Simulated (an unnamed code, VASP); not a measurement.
One calculation of ZrS, two programs

The input INCAR:

```
SYSTEM = ZrS
PREC     = Accurate       ! precision mode
ENCUT    = 520            ! plane-wave cutoff, eV
EDIFF    = 1E-6           ! SCF threshold, eV
ISMEAR   = 0              ! smearing method
SIGMA    = 0.15           ! smearing width, eV
LREAL    = .False.        ! projectors in reciprocal space
LASPH    = .True.         ! aspherical terms in the spheres
NELM     = 100            ! most SCF steps
ALGO     = Normal         ! electronic algorithm
ISIF     = 2              ! what is computed and relaxed
LWAVE    = .False.        ! write WAVECAR
LCHARG   = .False.        ! write CHGCAR
GGA      = PS             ! functional
NBANDS   = 16             ! bands
```

KPOINTS

```
Automatic mesh
0
Gamma
  16 16 16
  0 0 0
```

File POSCAR:

```
ZrS
1.0
    0.0000000000      2.7144176166      2.7144176166
    2.7144176166      0.0000000000      2.7144176166
    2.7144176166      2.7144176166      0.0000000000
Zr S
1 1
Direct
    0.0000000000      0.0000000000      0.0000000000
    0.5000000000      0.5000000000      0.5000000000
```

Input for the unnamed code:

```yaml
crystal:
  lattice:
    - [0.0, 2.7144176166, 2.7144176166]
    - [2.7144176166, 0.0, 2.7144176166]
    - [2.7144176166, 2.7144176166, 0.0]
  atoms:
    - { symbol: Zr, position: [0.0, 0.0, 0.0] }
    - { symbol: S, position: [0.5, 0.5, 0.5] }
basis:
  ecutwfc: 420
kpoints:
  mp_grid: { grid: [16, 16, 16] }
hamiltonian:
  xc: pbesol
  pseudopotentials: { kind: paw, paw: { folder: soft_1 } }
scf:
  occupations: { method: gaussian, width: 0.15 }
output:
  forces: true
  stress: true
  eigenvalues: true
```

Alike in both runs: task single point; functional PBEsol; k mesh 16 × 16 × 16; occupations gaussian, width 0.15 eV; no spin polarisation.

|  | VASP | unnamed code |
| --- | --- | --- |
| version | VASP 6.6.1 | unnamed code |
| potentials or method | VASP PAW PBE potentials, release 64 (Zr_sv, S) | scalar-relativistic, plane waves, PAW |
| plane-wave cutoff (eV) | 520 | 420 |
| valence electrons in the cell | 18 | 18 |

|  | VASP | unnamed code | unnamed code less VASP |
| --- | --- | --- | --- |
| gap on the k mesh at the Fermi level (eV) | none | none | - |
| pressure (GPa) | -15.6 | -15.8 | -0.11 |

VASP's potentials were made for PBE, not for PBEsol, and the unnamed code warns of the same on its side. A gap of «none» marks a metal or a gap that the smearing closes. With one functional, cell and mesh, what is left measures potentials, basis and numerics.

Time and hardware:

- unnamed code: 11 s of wall time on 1 thread of an Arm Neoverse N1, started by `dft run input.yaml --threads 1 --pin off --max-ram 2048MiB --backend cpu --events-out ev --progress --plain --runs-dir out`.

Each run was timed once on a host shared with other jobs, which can slow it. A time includes anything else that the run computed. The unnamed code was a development build.
